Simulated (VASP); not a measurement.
The system is MgZrH4.

```xyz
6
Lattice="3.6307 0.0000 0.0000 -1.8154 3.1443 0.0000 0.0000 0.0000 6.8075" Properties=species:S:1:pos:R:3 pbc="T T T"
Mg    0.0000    0.0000    0.0000
Zr    0.0000    0.0000    3.4037
H     0.0000    2.0962    0.0000
H     1.8154    1.0481    0.0000
H     0.0000    0.0000    1.4400
H     0.0000    0.0000    5.3675
```

The cell was generated, and may not be a known phase.

| Property | Result |
| --- | --- |
| Program | VASP 6.6.1 |
| Task | relaxation of cell and atoms |
| Functional | PBE |
| Potentials or basis | VASP PAW PBE potentials, release 64 (Mg, Zr_sv, H) |
| Cutoff | 600 eV |
| k mesh | 4 × 4 × 2 |
| Occupations | gaussian, width 0.15 eV |
| Spin | no spin polarisation |

At the start: pressure 4.1 GPa; volume 12.95 Å³/atom.

Problem. How do energy, volume and symmetry change on relaxing?

Solution. Over 9 steps the energy falls by 299.0 meV/atom and the volume is 12.50 Å³/atom (-3.5 %); space group P6/mmm (No. 191, to 0.1 Å) before and after.

Step by step:
```tsv
step	energy change (eV)	largest force (eV/Å)	pressure (GPa)	volume (Å³)
1	0.0000	4.5882	4.13	77.72
2	-1.5864	0.1482	-2.25	81.12
3	-1.6085	0.3593	-2.44	81.42
4	-1.6156	0.7188	-2.63	81.99
5	-1.6179	0.6326	-2.59	81.84
6	-1.7450	0.2128	-2.36	79.29
7	-1.7761	0.0393	-1.90	77.48
8	-1.7764	0.0600	-1.85	77.32
9	-1.7939	0.0398	-0.29	75.01
```

Final structure:
```yaml
crystal:
  lattice:
    - [3.33538, 0.00000, 0.00000]
    - [-1.66769, 2.88852, 0.00000]
    - [0.00000, 0.00000, 7.78544]
  atoms:
    - { symbol: Mg, position: [0.00000, 0.00000, 0.00000] }
    - { symbol: Zr, position: [0.00000, 0.00000, 0.50000] }
    - { symbol: H, position: [0.33333, 0.66667, 0.00000] }
    - { symbol: H, position: [0.66667, 0.33333, 0.00000] }
    - { symbol: H, position: [0.00000, 0.00000, 0.24666] }
    - { symbol: H, position: [0.00000, 0.00000, 0.75334] }
```

Caveat: the k points lie up to 0.54 Å⁻¹ apart in the final cell, too coarse for converged energies and pressures of a metal; the relaxation stopped at a loose force limit of 0.08 eV/Å, so its end isn't a converged minimum.

Time and hardware: the PBE cell relaxation behind this (6 atoms in its input) needed 4.8 min of wall time on one MPI rank of Intel Xeon (Emerald Rapids). Command: `mpirun -np 1 vasp_std > vasp.out`. The host was shared with other jobs.
